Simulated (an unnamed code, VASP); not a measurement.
**Co: VASP beside the unnamed code**

```
Co
1.0
     2.41199    0.00000    0.00000
    -1.20599    2.08884    0.00000
     0.00000    0.00000    2.25722
Co
1
Direct
  0.00000 0.00000 0.00000
```

Alike in both runs: functional PBEsol; k mesh 27 × 27 × 24; occupations gaussian, width 0.1 eV; collinear spin.

The unnamed code relaxed the structure, and its values are those at the end. VASP's run is a single point on that final structure, the one shown.

|  | VASP | unnamed code |
| --- | --- | --- |
| version | VASP 6.6.1 | unnamed code |
| potentials or method | VASP PAW PBE potentials, release 64 (Co_sv) | scalar-relativistic, plane waves, PAW |
| plane-wave cutoff (eV) | 690 | 420 |
| valence electrons in the cell | 17 | 17 |

The unnamed code gave:

* gap on the k mesh at the Fermi level (eV): none
* pressure (GPa): 0.0
* net moment per atom (μB): 1.69
* size of the moment on the site where the two differ most (μB): 1.70

Question: Estimate VASP's values.

Answer: gap on the k mesh at the Fermi level (eV): none; pressure (GPa): -1.2; net moment per atom (μB): 1.69; size of the moment on the site where the two differ most (μB): 1.69.

VASP's potentials were made for PBE, not for PBEsol. Site moments also hang on the region over which each program counts them. A gap of «none» marks a metal or a gap that the smearing closes. With one functional, cell and mesh, what is left measures potentials, basis and numerics.
